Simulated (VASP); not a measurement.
# Cd (P6_3/mmc) in VASP: a series of runs, part 2 of 2

VASP 6.6.1.

## (3) Single point, PBE

This run uses another cell than the first one, of 20.74 Å³/atom.

INCAR reads:

```
ALGO = Normal
EDIFF = 1E-7
ENCUT = 520
GGA = PE
ISIF = 2
ISMEAR = -1
LASPH = True
LCHARG = True
LELF = True
LREAL = False
LVHAR = True
LWAVE = False
NBANDS = 32
NELM = 60
PREC = Accurate
SIGMA = 0.05
```

KPOINTS reads:

```
k-points
0
Gamma
  10 10 3
```

POSCAR reads:

```
Cd
1.0
    3.0512643016      0.0000000000      0.0000000000
   -1.5256321508      2.6424723989      0.0000000000
    0.0000000000      0.0000000000     10.2897637740
Cd
4
Direct
    0.6666666667      0.3333333333      0.7500000000
    0.0000000000      0.0000000000      0.5000000000
    0.3333333333      0.6666666667      0.2500000000
    0.0000000000      0.0000000000      0.0000000000
```

Potentials or basis: VASP PAW PBE potentials, release 64 (Cd).

On the command line:

```console
$ cat potpaw_PBE.64/Cd/POTCAR > POTCAR
$ mpirun -np 1 vasp_std > vasp.out
```

Run time: 97 s. Hardware: 1 thread of Intel Xeon 8259CL, shared host; peak memory 0.22 GiB.

The run converged. Its results:

- Free energy: -2.8295 eV
- Pressure: 5.7 GPa
- Band gap on the k mesh: zero (bands 24 and 25 overlap by 2.54 eV)

Levels at points of the mesh, in eV from the Fermi level:
```
           k point  band 22  band 23  band 24  band 25  band 26  band 27
(0.00, 0.00, 0.00)    -7.67    -7.65    -2.98    -1.92     5.59     5.59
(0.50, 0.00, 0.00)    -2.75    -1.95    -1.94    -0.56    -0.46     2.79
```

Caveat: the cell stands under pressure.

## (4) Single point, PBE

This run uses another cell than the first one, of 21.17 Å³/atom.

INCAR reads:

```
SYSTEM = Cd
PREC     = Accurate       ! precision mode
ENCUT    = 520            ! plane-wave cutoff, eV
EDIFF    = 1E-6           ! SCF threshold, eV
ISMEAR   = -1             ! smearing method
SIGMA    = 0.05           ! smearing width, eV
LREAL    = .FALSE.        ! projectors in reciprocal space
LASPH    = .TRUE.         ! aspherical terms in the spheres
NELM     = 60             ! most SCF steps
ALGO     = Normal         ! electronic algorithm
ISIF     = 2              ! what is computed and relaxed
LWAVE    = .FALSE.        ! write WAVECAR
LCHARG   = .TRUE.         ! write CHGCAR
GGA      = PE             ! functional
LELF     = .TRUE.         ! ELF
LVHAR    = .TRUE.       
NBANDS   = 32             ! bands
```

KPOINTS reads:

```
Automatic mesh
0
G
  10 10 3
  0 0 0
```

POSCAR reads:

```
Cd
1.0
    3.0723081687      0.0000000000      0.0000000000
   -1.5361540844      2.6606969223      0.0000000000
    0.0000000000      0.0000000000     10.3607299046
Cd
4
Direct
    0.6666666667      0.3333333333      0.7500000000
    0.0000000000      0.0000000000      0.5000000000
    0.3333333333      0.6666666667      0.2500000000
    0.0000000000      0.0000000000      0.0000000000
```

Potentials or basis: VASP PAW PBE potentials, release 64 (Cd).

On the command line:

```console
$ cat potpaw_PBE.64/Cd/POTCAR > POTCAR
$ mpirun -np 1 vasp_std > vasp.out
```

OUTCAR:

```text
SYSTEM = Cd
   PREC = Accurate
   ENCUT = 520
   EDIFF = 1E-6
   ISMEAR = -1
   LREAL = .FALSE.
   LASPH = .TRUE.
   NELM = 60
   ISIF = 2
   GGA = PE

 ion  position               nearest neighbor table
   1  0.667  0.333  0.750-   2 3.14   4 3.14   2 3.14   4 3.14   2 3.14   4 3.14
   2  0.000  0.000  0.500-   1 3.14   3 3.14   3 3.14   1 3.14   1 3.14   3 3.14
   3  0.333  0.667  0.250-   2 3.14   4 3.14   2 3.14   4 3.14   2 3.14   4 3.14
   4  0.000  0.000  0.000-   1 3.14   3 3.14   3 3.14   1 3.14   1 3.14   3 3.14

  LATTYP: Found a hexagonal cell.
 ALAT       =     3.0723081687
 C/A-ratio  =     3.3722951396
[... 1040 lines left out ...]
  --------------------------------------------------------------------------------------
  -------------------------------------------------------------------------------------
  Total        2.2611232      2.2611232      2.1946025     -0.0000000      0.0000000      0.0000000
  in kB       42.7744349     42.7744349     41.5160389     -0.0000000      0.0000000      0.0000000
  external PRESSURE =      42.3549696 kB  Pullay stress =       0.0000000 kB

 VOLUME and BASIS-vectors are now :
 -----------------------------------------------------------------------------
  energy-cutoff  :      520.00
  volume of cell :       84.69
      direct lattice vectors                 reciprocal lattice vectors
     3.072308169  0.000000000  0.000000000     0.325488182  0.187920689  0.000000000
    -1.536154084  2.660696922  0.000000000     0.000000000  0.375841379  0.000000000
     0.000000000  0.000000000 10.360729905     0.000000000  0.000000000  0.096518296

 POSITION                                       TOTAL-FORCE (eV/Angst)
 -----------------------------------------------------------------------------------
      1.53615      0.88690      7.77055        -0.000000      0.000000      0.000000
      0.00000      0.00000      5.18036         0.000000      0.000000      0.000000
     -0.00000      1.77380      2.59018         0.000000      0.000000     -0.000000
      0.00000      0.00000      0.00000         0.000000      0.000000      0.000000
 -----------------------------------------------------------------------------------
    total drift:                               -0.000000      0.000000     -0.000000

  FREE ENERGIE OF THE ION-ELECTRON SYSTEM (eV)
  ---------------------------------------------------
  free  energy   TOTEN  =        -2.8828553548 eV

  energy  without entropy=       -2.8686400467  energy(sigma->0) =       -2.87574770
```

OSZICAR:

```text
N       E                     dE             d eps       ncg     rms          rms(c)
DAV:   1     0.399473177971E+03    0.39947E+03   -0.25636E+04  1800   0.152E+03
DAV:   2     0.771901795499E+01   -0.39175E+03   -0.37343E+03  1872   0.410E+02
DAV:   3    -0.305761305801E+01   -0.10777E+02   -0.10695E+02  2088   0.792E+01
DAV:   4    -0.308310212752E+01   -0.25489E-01   -0.25488E-01  1928   0.373E+00
DAV:   5    -0.308317719527E+01   -0.75068E-04   -0.75068E-04  2160   0.180E-01    0.677E+00
DAV:   6    -0.289218078440E+01    0.19100E+00   -0.53276E-01  1952   0.694E+00    0.533E+00
DAV:   7    -0.288289755429E+01    0.92832E-02   -0.80299E-02  2048   0.215E+00    0.203E+00
DAV:   8    -0.288271205902E+01    0.18550E-03   -0.10112E-02  1896   0.105E+00    0.160E-01
DAV:   9    -0.288277111857E+01   -0.59060E-04   -0.35567E-05  2176   0.542E-02    0.538E-02
DAV:  10    -0.288285537731E+01   -0.84259E-04   -0.60835E-05  1912   0.635E-02    0.860E-03
DAV:  11    -0.288285535485E+01    0.22459E-07   -0.65411E-07  1392   0.762E-03
   1 F= -.28828554E+01 E0= -.28757477E+01  d E =-.142153E-01
```

stdout:

```text
POSCAR found type information on POSCAR Cd
 POSCAR found :  1 types and       4 ions
 scaLAPACK will be used
 LDA part: xc-table for (Slater+PW92), standard interpolation
 POSCAR, INCAR and KPOINTS ok, starting setup
 FFT: planning ... GRIDC
 FFT: planning ... GRID_SOFT
 FFT: planning ... GRID
 WAVECAR not read
 entering main loop
```

Wall time 86 s (1 thread of Intel Xeon 8259CL, shared host); peak memory 0.22 GiB.

Results:

* Free energy: -2.8829 eV
* Pressure: 4.2 GPa
* Band gap on the k mesh: zero (bands 24 and 25 overlap by 2.56 eV)

Caveat: the cell stands under pressure.

## (5) Single point, PBE

This run uses another cell than the first one, of 21.61 Å³/atom.

INCAR reads:

```
SYSTEM = Cd
ALGO = Normal
EDIFF = 1E-6
ENCUT = 520
GGA = PE
ISIF = 2
ISMEAR = -1
LASPH = .TRUE.
LCHARG = .FALSE.
LREAL = .FALSE.
LWAVE = .FALSE.
NBANDS = 32
NELM = 60
PREC = Accurate
SIGMA = 0.05
```

KPOINTS reads:

```
k-points
0
G
  10 10 3
  0 0 0
```

POSCAR reads:

```
Cd
1.0
    3.0930676374      0.0000000000      0.0000000000
   -1.5465338187      2.6786751496      0.0000000000
    0.0000000000      0.0000000000     10.4307369600
Cd
4
Direct
    0.6666666667      0.3333333333      0.7500000000
    0.0000000000      0.0000000000      0.5000000000
    0.3333333333      0.6666666667      0.2500000000
    0.0000000000      0.0000000000      0.0000000000
```

On the command line:

```console
$ cat potpaw_PBE.64/Cd/POTCAR > POTCAR
$ mpirun -np 1 vasp_std > vasp.out
```

Run time: 88 s. Hardware: 1 thread of Intel Xeon 8259CL, shared host; peak memory 0.22 GiB.

Results (log left out):

| Property | Result |
| --- | --- |
| Free energy | -2.9218 eV |
| Pressure | 3.0 GPa |
| Band gap on the k mesh | zero (bands 24 and 25 overlap by 2.57 eV) |

Stress tensor (GPa, compression positive):
```
3.04 0.00 0.00
0.00 3.04 0.00
0.00 0.00 2.87
```

Levels at points of the mesh, in eV from the Fermi level:
| k point | band 21 | band 22 | band 23 | band 24 | band 25 | band 26 | band 27 | band 28 |
| --- | --- | --- | --- | --- | --- | --- | --- | --- |
| (0.00, 0.00, 0.00) | -8.62 | -7.41 | -7.39 | -2.78 | -1.95 | 5.44 | 5.44 | 12.85 |
| (0.50, 0.00, 0.00) | -2.83 | -2.67 | -1.83 | -1.79 | -0.61 | -0.50 | 2.70 | 3.26 |

## (6) Summary

| cell | gap on the mesh (eV) | pressure (GPa) |
| --- | --- | --- |
| a = 3.030, b = 3.030, c = 10.218 Å, angles 90.0, 90.0, 120.0°, 4 atoms | none | 7.3 |
| a = 3.051, b = 3.051, c = 10.290 Å, angles 90.0, 90.0, 120.0°, 4 atoms | none | 5.7 |
| a = 3.072, b = 3.072, c = 10.361 Å, angles 90.0, 90.0, 120.0°, 4 atoms | none | 4.2 |
| a = 3.093, b = 3.093, c = 10.431 Å, angles 90.0, 90.0, 120.0°, 4 atoms | none | 3.0 |

Alike in all rows: task single point; level PBE; potentials or basis VASP PAW PBE potentials, release 64 (Cd); no spin polarisation; k mesh 10 × 10 × 3; cutoff (eV) 520; smearing fermi-dirac 0.05 eV.

Caveats: the cell stands under pressure (at least some runs).

Absolute energies hang on the potentials; compare differences alone.
